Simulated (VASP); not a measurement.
# Ni (Im-3m) in VASP: a series of runs, part 2 of 2

VASP 6.6.1. Earlier steps stand in the parts before.

## Step 3: Single point, BLYP (volume scaled by 1.08)

The input, INCAR:

```
SYSTEM = Ni
PREC     = Accurate       ! precision mode
ENCUT    = 520            ! plane-wave cutoff, eV
EDIFF    = 1E-7           ! SCF threshold, eV
ISMEAR   = -1             ! smearing method
SIGMA    = 0.1            ! smearing width, eV
LREAL    = .FALSE.        ! projectors in reciprocal space
LASPH    = .TRUE.         ! aspherical terms in the spheres
NELM     = 100            ! most SCF steps
ALGO     = Normal         ! electronic algorithm
ISIF     = 2              ! what is computed and relaxed
LWAVE    = .FALSE.        ! write WAVECAR
LCHARG   = .FALSE.        ! write CHGCAR
GGA      = B5             ! functional
ALDAX    = 1.0          
AGGAX    = 1.0          
AGGAC    = 1.0          
ALDAC    = 0.0          
NBANDS   = 11             ! bands
```

The input, KPOINTS:

```
Automatic mesh
0
G
  17 17 17
  0 0 0
```

The input, POSCAR:

```
Ni
1.0
   -1.4584080510      1.4584080510      1.4584080510
    1.4584080510     -1.4584080510      1.4584080510
    1.4584080510      1.4584080510     -1.4584080510
Ni
1
Direct
    0.0000000000      0.0000000000      0.0000000000
```

Potentials or basis: VASP PAW PBE potentials, release 64 (Ni).

The run is started by

```sh
$ cat potpaw_PBE.64/Ni/POTCAR > POTCAR
$ mpirun -np 1 vasp_std > vasp.out
```

OUTCAR:

```text
SYSTEM = Ni
   PREC = Accurate
   ENCUT = 520
   EDIFF = 1E-7
   ISMEAR = -1
   LREAL = .FALSE.
   LASPH = .TRUE.
   NELM = 100
   ISIF = 2
   GGA = B5

 ion  position               nearest neighbor table
   1  0.000  0.000  0.000-

  LATTYP: Found a body centered cubic cell.
 ALAT       =     2.9168161020

  Lattice vectors:

 A1 = (  -1.4584080510,   1.4584080510,   1.4584080510)
 A2 = (   1.4584080510,  -1.4584080510,   1.4584080510)
 A3 = (   1.4584080510,   1.4584080510,  -1.4584080510)

Analysis of symmetry for initial positions (statically):
=====================================================================
 Subroutine PRICEL returns:
 Original cell was already a primitive cell.

 Routine SETGRP: Setting up the symmetry group for a
 body centered cubic supercell.

 Subroutine GETGRP returns: Found 48 space group operations
 (whereof 48 operations were pure point group operations)
 out of a pool of 48 trial point group operations.

The static configuration has the point symmetry O_h .

Analysis of symmetry for dynamics (positions and initial velocities):
=====================================================================
 Subroutine PRICEL returns:
 Original cell was already a primitive cell.

 Routine SETGRP: Setting up the symmetry group for a
 body centered cubic supercell.

 Subroutine GETGRP returns: Found 48 space group operations
 (whereof 48 operations were pure point group operations)
 out of a pool of 48 trial point group operations.

The dynamic configuration has the point symmetry O_h .

 Subroutine INISYM returns: Found 48 space group operations
 (whereof 48 operations are pure point group operations),
 and found     1 'primitive' translations

----------------------------------------------------------------------------------------

                                     Primitive cell

  volume of cell :      12.4079

  direct lattice vectors                    reciprocal lattice vectors
    -1.458408051  1.458408051  1.458408051     0.000000000  0.342839577  0.342839577
     1.458408051 -1.458408051  1.458408051     0.342839577  0.000000000  0.342839577
     1.458408051  1.458408051 -1.458408051     0.342839577  0.342839577  0.000000000

  length of vectors
     2.526036842  2.526036842  2.526036842     0.484848380  0.484848380  0.484848380

  position of ions in fractional coordinates (direct lattice)
     0.000000000  0.000000000  0.000000000

  ion indices of the primitive-cell ions
   primitive index   ion index
                 1           1

----------------------------------------------------------------------------------------

 KPOINTS: Automatic mesh

Automatic generation of k-mesh.
 Grid dimensions read from file:
 generate k-points for:   17   17   17

 Generating k-lattice:

  Cartesian coordinates                     Fractional coordinates (reciprocal lattice)
     0.000000000  0.020167034  0.020167034     0.058823529  0.000000000  0.000000000
     0.020167034  0.000000000  0.020167034     0.000000000  0.058823529  0.000000000
     0.020167034  0.020167034  0.000000000     0.000000000  0.000000000  0.058823529

  Length of vectors
     0.028520493  0.028520493  0.028520493

  Shift w.r.t. Gamma in fractional coordinates (k-lattice)
     0.000000000  0.000000000  0.000000000

 Subroutine IBZKPT returns following result:
 ===========================================

 Found    165 irreducible k-points:

 Following reciprocal coordinates:
            Coordinates               Weight
  0.000000  0.000000  0.000000      1.000000
  0.058824  0.000000  0.000000     12.000000
  0.117647  0.000000  0.000000     12.000000
  0.176471  0.000000  0.000000     12.000000
  0.235294  0.000000  0.000000     12.000000
  0.294118  0.000000  0.000000     12.000000
[... 16 lines left out ...]
  0.411765  0.117647  0.000000     48.000000
  0.176471  0.176471  0.000000     24.000000
 [... further k-points ...]
   k-points           NKPTS =    165   k-points in BZ     NKDIM =    165   number of bands    NBANDS=     11
   number of dos      NEDOS =    301   number of ions     NIONS =      1
   total plane-waves  NPLWV =   8000
   dimension x,y,z NGX =    20 NGY =   20 NGZ =   20
   dimension x,y,z NGXF=    40 NGYF=   40 NGZF=   40
   ions per type =               1
   NGX,Y,Z   is equivalent  to a cutoff of  13.16, 13.16, 13.16 a.u.
   NGXF,Y,Z  is equivalent  to a cutoff of  26.33, 26.33, 26.33 a.u.
 SYSTEM =  Ni
   PREC   = accura    normal or accurate (medium, high low for compatibility)
   ISTART =      0    job   : 0-new  1-cont  2-samecut
   ICHARG =      2    charge: 1-file 2-atom 10-const
   ISPIN  =      1    spin polarized calculation?
   LNONCOLLINEAR =      F non collinear calculations
   LSORBIT =      F    spin-orbit coupling
   LASPH  =      T    aspherical Exc in radial PAW
   ENCUT  =  520.0 eV  38.22 Ry    6.18 a.u.   4.70  4.70  4.70*2*pi/ulx,y,z
   NELM   =    100;   NELMIN=  2; NELMDL= -5     # of ELM steps
   EDIFF  = 0.1E-06   stopping-criterion for ELM
   LREAL  =      F    real-space projection
   EDIFFG = 0.1E-05   stopping-criterion for IOM
   NSW    =      0    number of steps for IOM
   IBRION =     -1    ionic relax: 0-MD 1-quasi-New 2-CG
   NFREE  =      0    steps in history (QN), initial steepest desc. (CG)
   ISIF   =      2    stress and relaxation
   ISYM   =      2    0-nonsym 1-usesym 2-fastsym
   POTIM  = 0.5000    time-step for ionic-motion
   TEBEG  =    0.0;   TEEND  =   0.0 temperature during run
   PSTRESS=    0.0 pullay stress
   NELECT =      10.0000    total number of electrons
   NUPDOWN=      -1.0000    fix difference up-down
   EMIN   =  10.00;   EMAX   =-10.00  energy-range for DOS
   EFERMI =   0.00;   METHOD = LEGACY
   ISMEAR =    -1;   SIGMA  =   0.10  broadening in eV -4-tet -1-fermi 0-gaus
   EFERMI_NEDOS =   21; number of points for ismear=-14 and -15
   IALGO  =     38    algorithm
   IMIX   =      4    mixing-type and parameters
     AMIX     =   0.40;   BMIX     =  1.00
     AMIX_MAG =   1.60;   BMIX_MAG =  1.00
  volume/ion in A,a.u.               =      12.41        83.73
  Fermi-wavevector in a.u.,A,eV,Ry     =   1.523500  2.878997 31.579831  2.321052
  Thomas-Fermi vector in A             =   2.631935
   LORBIT       =      0    0 simple, 1 ext, 2 COOP (PROOUT), +10 PAW based schemes
   GGA     = B5    functional components
   LHFCALC =     F    Hartree Fock is set to
   AEXX    =    0.0000 exact exchange contribution
   IVDW    =     0    specifies the selected vdW correction
   LEPSILON=     F    determine dielectric tensor
   LRPA    =     F    only Hartree local field effects (RPA)
 non-spin polarized calculation
  energy-cutoff  :      520.00
  volume of cell :       12.41
 maximum number of plane-waves:       358
   NGX =  9   NGY =  9   NGZ =  9

 number of electron      10.0000000 magnetization

 number of electron       9.9999998 magnetization

 Free energy of the ion-electron system (eV)
  ---------------------------------------------------
  ext. energy  EPLUGINS =         0.00000000
  ---------------------------------------------------
  free energy    TOTEN  =        -4.50923916 eV

  energy without entropy =       -4.42986340  energy(sigma->0) =       -4.46955128

 E-fermi :   7.8956     XC(G=0): -11.9163

 val. band max:        7.8950171225   @ k =  -0.4118   0.4118   0.2941
 cond. band min:       7.9061763168   @ k =  -0.2353   0.3529   0.0588
 fundamental gap:      0.0111591944
 Fermi energy:         7.8956134868

 k-point     1 :       0.0000    0.0000    0.0000
  band No.  band energies     occupation
      1       0.0824      2.00000
      2       6.3040      2.00000
      3       6.3040      2.00000
      4       6.3040      2.00000
      5       7.3960      1.98656
      6       7.3960      1.98656
      7      33.3882      0.00000
      8      33.3882      0.00000
      9      33.3882      0.00000
     10      36.7293      0.00000
     11      36.7293      0.00000

 k-point     2 :       0.0588    0.0000    0.0000
  band No.  band energies     occupation
      1       0.2129      2.00000
      2       6.2770      2.00000
      3       6.3027      2.00000
      4       6.3591      2.00000
      5       7.3691      1.98971
      6       7.3981      1.98628
      7      32.0566      0.00000
      8      33.0592      0.00000
      9      33.1184      0.00000
     10      35.2976      0.00000
     11      35.4273      0.00000
[... 295 lines left out ...]
 k-point    24 :       0.1765    0.1765    0.0000
  band No.  band energies     occupation
      1       3.1894      2.00000
      2       5.8881      2.00000
      3       5.9332      2.00000
      4       7.1584      1.99874
      5       7.5049      1.96061
      6       7.8000      1.44476
      7      22.2873      0.00000
      8      22.5810      0.00000
      9      27.8714      0.00000
     10      33.1722      0.00000
     11      35.6146      0.00000

 [... further k-points ...]
[... 5 lines left out ...]
  --------------------------------------------------------------------------------------
  -------------------------------------------------------------------------------------
  Total       -0.7999445     -0.7999445     -0.7999445     -0.0000000     -0.0000000      0.0000000
  in kB     -103.2935756   -103.2935756   -103.2935756     -0.0000000     -0.0000000      0.0000000
  external PRESSURE =    -103.2935756 kB  Pullay stress =       0.0000000 kB

 VOLUME and BASIS-vectors are now :
 -----------------------------------------------------------------------------
  energy-cutoff  :      520.00
  volume of cell :       12.41
      direct lattice vectors                 reciprocal lattice vectors
    -1.458408051  1.458408051  1.458408051     0.000000000  0.342839577  0.342839577
     1.458408051 -1.458408051  1.458408051     0.342839577  0.000000000  0.342839577
     1.458408051  1.458408051 -1.458408051     0.342839577  0.342839577  0.000000000

 POSITION                                       TOTAL-FORCE (eV/Angst)
 -----------------------------------------------------------------------------------
      0.00000      0.00000      0.00000        -0.000000      0.000000      0.000000
 -----------------------------------------------------------------------------------
    total drift:                                0.000000     -0.000000      0.000000

  FREE ENERGIE OF THE ION-ELECTRON SYSTEM (eV)
  ---------------------------------------------------
  free  energy   TOTEN  =        -4.5092391636 eV

  energy  without entropy=       -4.4298634037  energy(sigma->0) =       -4.46955128
```

Run time: 37 s. Hardware: 1 thread of Intel Xeon 8259CL, shared host; peak memory 0.14 GiB.

Results:

* Free energy: -4.5092 eV
* Pressure: -10.3 GPa
* Band gap on the k mesh: zero (band 5 reaches 8.18 eV, above the bottom of band 6 at 7.35 eV)

Caveat: the PAW data sets were made with another functional, which shifts forces and pressure a little; the run has no spin polarisation. Spin polarisation is off, so any magnetic state and its effect on volume and gap are missing.

## Step 4: Single point, BLYP (volume scaled by 1.12)

The input, INCAR:

```
SYSTEM = Ni
  PREC = Accurate
  ENCUT = 520
  EDIFF = 1E-7
  ISMEAR = -1
  SIGMA = 0.1
  LREAL = .FALSE.
  LASPH = .TRUE.
  NELM = 80
  ALGO = Normal
  ISIF = 2
  LWAVE = .FALSE.
  LCHARG = .TRUE.
  GGA = B5
  ALDAX = 1.0
  AGGAX = 1.0
  AGGAC = 1.0
  ALDAC = 0.0
  LELF = .TRUE.
  LVHAR = .TRUE.
  NBANDS = 11
```

The input, KPOINTS:

```
regular mesh
0
G
  17 17 17
  0 0 0
```

The input, POSCAR:

```
Ni
1.0
   -1.4761952681      1.4761952681      1.4761952681
    1.4761952681     -1.4761952681      1.4761952681
    1.4761952681      1.4761952681     -1.4761952681
Ni
1
Direct
    0.0000000000      0.0000000000      0.0000000000
```

Potentials or basis: VASP PAW PBE potentials, release 64 (Ni).

The run is started by

```sh
$ cat potpaw_PBE.64/Ni/POTCAR > POTCAR
$ mpirun -np 1 vasp_std > vasp.out
```

OUTCAR:

```text
SYSTEM = Ni
   PREC = Accurate
   ENCUT = 520
   EDIFF = 1E-7
   ISMEAR = -1
   LREAL = .FALSE.
   LASPH = .TRUE.
   NELM = 80
   ISIF = 2
   GGA = B5

 ion  position               nearest neighbor table
   1  0.000  0.000  0.000-

  LATTYP: Found a body centered cubic cell.
 ALAT       =     2.9523905362

  Lattice vectors:

 A1 = (  -1.4761952681,   1.4761952681,   1.4761952681)
 A2 = (   1.4761952681,  -1.4761952681,   1.4761952681)
 A3 = (   1.4761952681,   1.4761952681,  -1.4761952681)

Analysis of symmetry for initial positions (statically):
=====================================================================
 Subroutine PRICEL returns:
 Original cell was already a primitive cell.

 Routine SETGRP: Setting up the symmetry group for a
 body centered cubic supercell.

 Subroutine GETGRP returns: Found 48 space group operations
 (whereof 48 operations were pure point group operations)
 out of a pool of 48 trial point group operations.

The static configuration has the point symmetry O_h .

Analysis of symmetry for dynamics (positions and initial velocities):
[... 158 lines left out ...]
 E-fermi :   7.4530     XC(G=0): -11.7160

 val. band max:        7.4481730336   @ k =  -0.4118  -0.4706   0.0588
 cond. band min:       7.4593164361   @ k =  -0.2353   0.3529   0.0588
 fundamental gap:      0.0111434025
 Fermi energy:         7.4530048749

 k-point     1 :       0.0000    0.0000    0.0000
  band No.  band energies     occupation
      1      -0.1362      2.00000
      2       5.9394      2.00000
      3       5.9394      2.00000
      4       5.9394      2.00000
      5       6.9761      1.98316
      6       6.9761      1.98316
      7      32.5736      0.00000
      8      32.5736      0.00000
      9      32.5736      0.00000
     10      35.4151      0.00000
     11      35.4151      0.00000
[... 309 lines left out ...]
 k-point    24 :       0.1765    0.1765    0.0000
  band No.  band energies     occupation
      1       2.9027      2.00000
      2       5.5496      2.00000
      3       5.5899      2.00000
      4       6.7514      1.99821
      5       7.0776      1.95425
      6       7.3594      1.43679
      7      21.5251      0.00000
      8      21.7336      0.00000
      9      26.9440      0.00000
     10      32.2539      0.00000
     11      34.5206      0.00000

 [... further k-points ...]
[... 5 lines left out ...]
  --------------------------------------------------------------------------------------
  -------------------------------------------------------------------------------------
  Total       -1.1173964     -1.1173964     -1.1173964      0.0000000      0.0000000      0.0000000
  in kB     -139.1318112   -139.1318112   -139.1318112      0.0000000      0.0000000      0.0000000
  external PRESSURE =    -139.1318112 kB  Pullay stress =       0.0000000 kB

 VOLUME and BASIS-vectors are now :
 -----------------------------------------------------------------------------
  energy-cutoff  :      520.00
  volume of cell :       12.87
      direct lattice vectors                 reciprocal lattice vectors
    -1.476195268  1.476195268  1.476195268     0.000000000  0.338708578  0.338708578
     1.476195268 -1.476195268  1.476195268     0.338708578  0.000000000  0.338708578
     1.476195268  1.476195268 -1.476195268     0.338708578  0.338708578  0.000000000

 POSITION                                       TOTAL-FORCE (eV/Angst)
 -----------------------------------------------------------------------------------
      0.00000      0.00000      0.00000         0.000000      0.000000      0.000000
 -----------------------------------------------------------------------------------
    total drift:                                0.000000     -0.000000      0.000000

  FREE ENERGIE OF THE ION-ELECTRON SYSTEM (eV)
  ---------------------------------------------------
  free  energy   TOTEN  =        -4.4743416902 eV

  energy  without entropy=       -4.3910438744  energy(sigma->0) =       -4.43269278
```

stdout:

```text
POSCAR found type information on POSCAR Ni
 POSCAR found :  1 types and       1 ions
 scaLAPACK will be used
 -----------------------------------------------------------------------------
|                                                                             |
|                                                                             |
|     You enforced a specific xc type in the INCAR file but a different       |
|     I HOPE YOU KNOW WHAT YOU ARE DOING!                                     |
|                                                                             |
 -----------------------------------------------------------------------------

 LDA part: xc-table for (Slater(with rela. corr.)+VWN5), standard interpolation
 POSCAR, INCAR and KPOINTS ok, starting setup
 FFT: planning ... GRIDC
 FFT: planning ... GRID_SOFT
 FFT: planning ... GRID
 WAVECAR not read
 entering main loop
```

Wall time 36 s (1 thread of Intel Xeon 8259CL, shared host); peak memory 0.14 GiB.

Results:

- Free energy: -4.4743 eV
- Pressure: -13.9 GPa
- Band gap on the k mesh: zero (band 5 reaches 7.72 eV, above the bottom of band 6 at 6.93 eV)

Caveat: the PAW data sets were made with another functional, which shifts forces and pressure a little; the run has no spin polarisation.

## Step 5: Summary

```tsv
cell	gap on the mesh (eV)	pressure (GPa)
a = 2.494 Å, angles 109.5°, 1 atom	none	-5.7
a = 2.526 Å, angles 109.5°, 1 atom	none	-10.3
a = 2.557 Å, angles 109.5°, 1 atom	none	-13.9
```

Alike in all rows: task single point; level BLYP; potentials or basis VASP PAW PBE potentials, release 64 (Ni); no spin polarisation; k mesh 17 × 17 × 17; cutoff (eV) 520; smearing fermi-dirac 0.1 eV.

Caveats: the PAW data sets were made with another functional, which shifts forces and pressure a little; the run has no spin polarisation.

Total energies depend on the potentials used, so only differences within one code and one set of settings carry meaning.
